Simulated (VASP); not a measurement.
# Pd (Fm-3m) in VASP: a series of runs, part 2 of 2

VASP 6.6.1. Earlier steps stand in the parts before.

## (4) Electric field gradients, PBE (15.65 Å³/atom)

This run uses another cell than the first one, of 15.65 Å³/atom.

The input, INCAR:

```
SYSTEM = Pd
PREC = Accurate
ENCUT = 400
EDIFF = 1E-8
ISMEAR = -1
SIGMA = 0.08
LREAL = .False.
LASPH = .True.
NELM = 120
ALGO = Normal
ISIF = 2
LWAVE = .False.
LCHARG = .False.
GGA = PE
LEFG = .True.
NBANDS = 11
GGA_COMPAT = .False.
```

The input, KPOINTS:

```
Automatic mesh
0
Gamma
  19 19 19
  0 0 0
```

The input, POSCAR:

```
Pd
1.0
    0.0000000000      1.9854159763      1.9854159763
    1.9854159763      0.0000000000      1.9854159763
    1.9854159763      1.9854159763      0.0000000000
Pd
1
Direct
    0.0000000000      0.0000000000      0.0000000000
```

Potentials or basis: VASP PAW PBE potentials, release 64 (Pd).

Started as:

```bash
$ cat potpaw_PBE.64/Pd/POTCAR > POTCAR
$ mpirun -np 1 vasp_std > vasp.out
```

OUTCAR:

```text
SYSTEM = Pd
   PREC = Accurate
   ENCUT = 400
   EDIFF = 1E-8
   ISMEAR = -1
   LREAL = .False.
   LASPH = .True.
   NELM = 120
   ISIF = 2
   GGA = PE

 ion  position               nearest neighbor table
   1  0.000  0.000  0.000-

  LATTYP: Found a face centered cubic cell.
 ALAT       =     3.9708319526

  Lattice vectors:

 A1 = (   0.0000000000,   1.9854159763,   1.9854159763)
 A2 = (   1.9854159763,   0.0000000000,   1.9854159763)
 A3 = (   1.9854159763,   1.9854159763,   0.0000000000)

Analysis of symmetry for initial positions (statically):
=====================================================================
 Subroutine PRICEL returns:
 Original cell was already a primitive cell.

 Routine SETGRP: Setting up the symmetry group for a
 face centered cubic supercell.

[... 518 lines left out ...]
  external PRESSURE =     -37.0552264 kB  Pullay stress =       0.0000000 kB

 VOLUME and BASIS-vectors are now :
 -----------------------------------------------------------------------------
  energy-cutoff  :      400.00
  volume of cell :       15.65
      direct lattice vectors                 reciprocal lattice vectors
     0.000000000  1.985415976  1.985415976    -0.251836394  0.251836394  0.251836394
     1.985415976  0.000000000  1.985415976     0.251836394 -0.251836394  0.251836394
     1.985415976  1.985415976  0.000000000     0.251836394  0.251836394 -0.251836394

 POSITION                                       TOTAL-FORCE (eV/Angst)
 -----------------------------------------------------------------------------------
      0.00000      0.00000      0.00000         0.000000      0.000000      0.000000
 -----------------------------------------------------------------------------------
    total drift:                                0.000000     -0.000000     -0.000000

  FREE ENERGIE OF THE ION-ELECTRON SYSTEM (eV)
  ---------------------------------------------------
  free  energy   TOTEN  =        -5.2369647086 eV

  energy  without entropy=       -5.1901525045  energy(sigma->0) =       -5.21355861

 Electric field gradients (V/A^2)
---------------------------------------------------------------------
 ion       V_xx      V_yy      V_zz      V_xy      V_xz      V_yz
---------------------------------------------------------------------
   1      -0.000     0.000    -0.000     0.000     0.000     0.000
---------------------------------------------------------------------

 Electric field gradients after diagonalization (V/A^2)
 (convention: |V_zz| > |V_xx| > |V_yy|)
----------------------------------------------------------------------
 ion       V_xx      V_yy      V_zz     asymmetry (V_yy - V_xx)/ V_zz
----------------------------------------------------------------------
   1      -0.000    -0.000     0.000       0.000
----------------------------------------------------------------------

           NMR quadrupolar parameters

 Cq : quadrupolar parameter    Cq=e*Q*V_zz/h
 eta: asymmetry parameters     (V_yy - V_xx)/ V_zz
 Q  : nuclear electric quadrupole moment in mb (millibarn)
----------------------------------------------------------------------
 ion       Cq(MHz)       eta       Q (mb)
----------------------------------------------------------------------
   1       0.000       0.000       1.000
----------------------------------------------------------------------
```

OSZICAR:

```text
N       E                     dE             d eps       ncg     rms          rms(c)
DAV:   1     0.340652823221E+02    0.34065E+02   -0.43349E+03  4936   0.673E+02
DAV:   2    -0.503731200783E+01   -0.39103E+02   -0.37723E+02  5576   0.157E+02
DAV:   3    -0.549844811288E+01   -0.46114E+00   -0.45770E+00  5750   0.182E+01
DAV:   4    -0.550079329919E+01   -0.23452E-02   -0.23449E-02  5848   0.140E+00
DAV:   5    -0.550082120492E+01   -0.27906E-04   -0.27906E-04  6319   0.134E-01    0.657E+00
DAV:   6    -0.524668577665E+01    0.25414E+00   -0.11584E+00  5881   0.857E+00    0.321E+00
DAV:   7    -0.523991358199E+01    0.67722E-02   -0.56491E-03  5958   0.559E-01    0.178E+00
DAV:   8    -0.523695685838E+01    0.29567E-02   -0.86964E-04  5982   0.197E-01    0.385E-02
DAV:   9    -0.523696151830E+01   -0.46599E-05   -0.13409E-05  6330   0.297E-02    0.133E-02
DAV:  10    -0.523696490511E+01   -0.33868E-05   -0.18702E-06  6000   0.129E-02    0.251E-03
DAV:  11    -0.523696471027E+01    0.19484E-06   -0.17525E-08  6478   0.120E-03    0.337E-04
DAV:  12    -0.523696470857E+01    0.17025E-08   -0.21440E-09  4130   0.388E-04
   1 F= -.52369647E+01 E0= -.52135586E+01  d E =-.468122E-01
```

Wall time 14 s (1 thread of Intel Xeon 8481C, shared host); peak memory 0.14 GiB.

What came out:

```yaml
Free_energy: -5.2370 eV
Pressure: -3.7 GPa
Band_gap_on_the_k_mesh: zero (bands 5 and 6 overlap by 1.42 eV)
Largest_electric_field_gradient_by_atom: under 0.05 V/Å² on every atom
```

Caveat: the cell stands under tension.

## (5) Electric field gradients, PBE (15.04 Å³/atom)

This run uses another cell than the first one, of 15.04 Å³/atom.

The input, INCAR:

```
  ALGO = Normal
  EDIFF = 1E-8
  ENCUT = 400
  GGA = PE
  GGA_COMPAT = False
  ISIF = 2
  ISMEAR = -1
  LASPH = True
  LCHARG = False
  LEFG = True
  LREAL = False
  LWAVE = False
  NBANDS = 11
  NELM = 120
  PREC = Accurate
  SIGMA = 0.08
```

The input, KPOINTS:

```
k-points
0
Gamma
  19 19 19
```

The input, POSCAR:

```
Pd
1.0
    0.0000000000      1.9591159793      1.9591159793
    1.9591159793      0.0000000000      1.9591159793
    1.9591159793      1.9591159793      0.0000000000
Pd
1
Direct
    0.0000000000      0.0000000000      0.0000000000
```

Potentials or basis: VASP PAW PBE potentials, release 64 (Pd).

Started as:

```bash
$ cat potpaw_PBE.64/Pd/POTCAR > POTCAR
$ mpirun -np 1 vasp_std > vasp.out
```

OUTCAR:

```text
EDIFF = 1E-8
   ENCUT = 400
   GGA = PE
   ISIF = 2
   ISMEAR = -1
   LASPH = True
   LREAL = False
   NELM = 120
   PREC = Accurate

 ion  position               nearest neighbor table
   1  0.000  0.000  0.000-

  LATTYP: Found a face centered cubic cell.
 ALAT       =     3.9182319586

  Lattice vectors:

 A1 = (   0.0000000000,   1.9591159793,   1.9591159793)
 A2 = (   1.9591159793,   0.0000000000,   1.9591159793)
 A3 = (   1.9591159793,   1.9591159793,   0.0000000000)

Analysis of symmetry for initial positions (statically):
=====================================================================
 Subroutine PRICEL returns:
 Original cell was already a primitive cell.

 Routine SETGRP: Setting up the symmetry group for a
 face centered cubic supercell.

 Subroutine GETGRP returns: Found 48 space group operations
 (whereof 48 operations were pure point group operations)
 out of a pool of 48 trial point group operations.

The static configuration has the point symmetry O_h .

Analysis of symmetry for dynamics (positions and initial velocities):
=====================================================================
 Subroutine PRICEL returns:
 Original cell was already a primitive cell.

 Routine SETGRP: Setting up the symmetry group for a
 face centered cubic supercell.

 Subroutine GETGRP returns: Found 48 space group operations
 (whereof 48 operations were pure point group operations)
 out of a pool of 48 trial point group operations.

The dynamic configuration has the point symmetry O_h .

 Subroutine INISYM returns: Found 48 space group operations
 (whereof 48 operations are pure point group operations),
 and found     1 'primitive' translations

----------------------------------------------------------------------------------------

                                     Primitive cell

  volume of cell :      15.0387

  direct lattice vectors                    reciprocal lattice vectors
     0.000000000  1.959115979  1.959115979    -0.255217152  0.255217152  0.255217152
     1.959115979  0.000000000  1.959115979     0.255217152 -0.255217152  0.255217152
     1.959115979  1.959115979  0.000000000     0.255217152  0.255217152 -0.255217152

  length of vectors
     2.770608388  2.770608388  2.770608388     0.442049074  0.442049074  0.442049074

  position of ions in fractional coordinates (direct lattice)
     0.000000000  0.000000000  0.000000000

  ion indices of the primitive-cell ions
   primitive index   ion index
                 1           1

----------------------------------------------------------------------------------------

 KPOINTS: k-points

Automatic generation of k-mesh.
 Grid dimensions read from file:
 generate k-points for:   19   19   19
[... 66 lines left out ...]
   EDIFFG = 0.1E-06   stopping-criterion for IOM
   NSW    =      0    number of steps for IOM
   IBRION =     -1    ionic relax: 0-MD 1-quasi-New 2-CG
   NFREE  =      0    steps in history (QN), initial steepest desc. (CG)
   ISIF   =      2    stress and relaxation
   ISYM   =      2    0-nonsym 1-usesym 2-fastsym
   POTIM  = 0.5000    time-step for ionic-motion
   TEBEG  =    0.0;   TEEND  =   0.0 temperature during run
   PSTRESS=    0.0 pullay stress
   NELECT =      10.0000    total number of electrons
   NUPDOWN=      -1.0000    fix difference up-down
   EMIN   =  10.00;   EMAX   =-10.00  energy-range for DOS
   EFERMI =   0.00;   METHOD = LEGACY
   ISMEAR =    -1;   SIGMA  =   0.08  broadening in eV -4-tet -1-fermi 0-gaus
   EFERMI_NEDOS =   21; number of points for ismear=-14 and -15
   IALGO  =     38    algorithm
   IMIX   =      4    mixing-type and parameters
     AMIX     =   0.40;   BMIX     =  1.00
     AMIX_MAG =   1.60;   BMIX_MAG =  1.00
  volume/ion in A,a.u.               =      15.04       101.49
  Fermi-wavevector in a.u.,A,eV,Ry     =   1.428909  2.700247 27.780131  2.041782
  Thomas-Fermi vector in A             =   2.548920
   LORBIT       =      0    0 simple, 1 ext, 2 COOP (PROOUT), +10 PAW based schemes
   GGA     = PE    functional components
   LHFCALC =     F    Hartree Fock is set to
   AEXX    =    0.0000 exact exchange contribution
   IVDW    =     0    specifies the selected vdW correction
   LEPSILON=     F    determine dielectric tensor
   LRPA    =     F    only Hartree local field effects (RPA)
 non-spin polarized calculation
  energy-cutoff  :      400.00
  volume of cell :       15.04
 maximum number of plane-waves:       290
 NGX is ok and might be reduce to    18
   NGX =  9   NGY =  9   NGZ =  9

 number of electron      10.0000000 magnetization

 number of electron       9.9999994 magnetization

 Free energy of the ion-electron system (eV)
  ---------------------------------------------------
  ext. energy  EPLUGINS =         0.00000000
  ---------------------------------------------------
  free energy    TOTEN  =        -5.23701409 eV

  energy without entropy =       -5.19185532  energy(sigma->0) =       -5.21443471

 E-fermi :   9.4868     XC(G=0): -13.0635

 val. band max:        9.4841077029   @ k =   0.4737   0.1579   0.0000
 cond. band min:       9.4872824210   @ k =  -0.4737   0.2632   0.0000
 fundamental gap:      0.0031747180
 Fermi energy:         9.4867520890

 k-point     1 :       0.0000    0.0000    0.0000
  band No.  band energies     occupation
      1       2.4688      2.00000
      2       6.7128      2.00000
      3       6.7128      2.00000
      4       6.7128      2.00000
      5       8.2710      2.00000
      6       8.2710      2.00000
      7      26.6434      0.00000
      8      31.3073      0.00000
      9      31.3073      0.00000
     10      31.3073      0.00000
     11      35.7596      0.00000
[... 309 lines left out ...]
 k-point    24 :      -0.2632    0.0526    0.0000
  band No.  band energies     occupation
      1       4.3855      2.00000
      2       6.7876      2.00000
      3       7.0057      2.00000
      4       7.0091      2.00000
      5       8.3604      2.00000
      6       8.8910      1.99883
      7      22.7542      0.00000
      8      27.3737      0.00000
      9      31.2151      0.00000
     10      34.1663      0.00000
     11      34.2529      0.00000

 [... further k-points ...]
[... 5 lines left out ...]
  --------------------------------------------------------------------------------------
  -------------------------------------------------------------------------------------
  Total        0.2740665      0.2740665      0.2740665      0.0000000      0.0000000      0.0000000
  in kB       29.1982043     29.1982043     29.1982043      0.0000000      0.0000000      0.0000000
  external PRESSURE =      29.1982043 kB  Pullay stress =       0.0000000 kB

 VOLUME and BASIS-vectors are now :
 -----------------------------------------------------------------------------
  energy-cutoff  :      400.00
  volume of cell :       15.04
      direct lattice vectors                 reciprocal lattice vectors
     0.000000000  1.959115979  1.959115979    -0.255217152  0.255217152  0.255217152
     1.959115979  0.000000000  1.959115979     0.255217152 -0.255217152  0.255217152
     1.959115979  1.959115979  0.000000000     0.255217152  0.255217152 -0.255217152

 POSITION                                       TOTAL-FORCE (eV/Angst)
 -----------------------------------------------------------------------------------
      0.00000      0.00000      0.00000         0.000000      0.000000      0.000000
 -----------------------------------------------------------------------------------
    total drift:                                0.000000     -0.000000     -0.000000

  FREE ENERGIE OF THE ION-ELECTRON SYSTEM (eV)
  ---------------------------------------------------
  free  energy   TOTEN  =        -5.2370140935 eV

  energy  without entropy=       -5.1918553168  energy(sigma->0) =       -5.21443471

 Electric field gradients (V/A^2)
---------------------------------------------------------------------
 ion       V_xx      V_yy      V_zz      V_xy      V_xz      V_yz
---------------------------------------------------------------------
   1      -0.000    -0.000    -0.000     0.000     0.000     0.000
---------------------------------------------------------------------

 Electric field gradients after diagonalization (V/A^2)
 (convention: |V_zz| > |V_xx| > |V_yy|)
----------------------------------------------------------------------
 ion       V_xx      V_yy      V_zz     asymmetry (V_yy - V_xx)/ V_zz
----------------------------------------------------------------------
   1      -0.000    -0.000     0.001       0.000
----------------------------------------------------------------------

           NMR quadrupolar parameters

 Cq : quadrupolar parameter    Cq=e*Q*V_zz/h
 eta: asymmetry parameters     (V_yy - V_xx)/ V_zz
 Q  : nuclear electric quadrupole moment in mb (millibarn)
----------------------------------------------------------------------
 ion       Cq(MHz)       eta       Q (mb)
----------------------------------------------------------------------
   1       0.000       0.000       1.000
----------------------------------------------------------------------
```

stdout:

```text
POSCAR found type information on POSCAR Pd
 POSCAR found :  1 types and       1 ions
 scaLAPACK will be used
 LDA part: xc-table for (Slater+PW92), standard interpolation
 POSCAR, INCAR and KPOINTS ok, starting setup
 FFT: planning ... GRIDC
 FFT: planning ... GRID_SOFT
 FFT: planning ... GRID
 WAVECAR not read
 entering main loop
ion   1
```

Run time: 16 s. Hardware: 1 thread of Intel Xeon 8481C, shared host; peak memory 0.14 GiB.

Results:

```
Free energy                             : -5.2370 eV
Pressure                                : 2.9 GPa
Band gap on the k mesh                  : zero (bands 5 and 6 overlap by 1.52 eV)
Largest electric field gradient by atom : under 0.05 V/Å² on every atom
```

Levels at points of the mesh, in eV from the Fermi level:
```tsv
k point	band 1	band 2	band 3	band 4	band 5	band 6	band 7	band 8	band 9	band 10
(0.00, 0.00, 0.00)	-7.02	-2.77	-2.77	-2.77	-1.22	-1.22	17.16	21.82	21.82	21.82
```

## (6) Summary

| cell | gap on the mesh (eV) | pressure (GPa) |
| --- | --- | --- |
| a = 2.733 Å, angles 60.0°, 1 atom | none | 11.4 |
| a = 2.789 Å, angles 60.0°, 1 atom | none | -0.6 |
| a = 2.808 Å, angles 60.0°, 1 atom | none | -3.7 |
| a = 2.771 Å, angles 60.0°, 1 atom | none | 2.9 |

Alike in all rows: task electric field gradients; level PBE; potentials or basis VASP PAW PBE potentials, release 64 (Pd); no spin polarisation; k mesh 19 × 19 × 19; cutoff (eV) 400; smearing fermi-dirac 0.08 eV.

Caveats: the cell stands under pressure (at least some runs); the cell stands under tension (at least some runs).

Absolute energies hang on the potentials; compare differences alone.
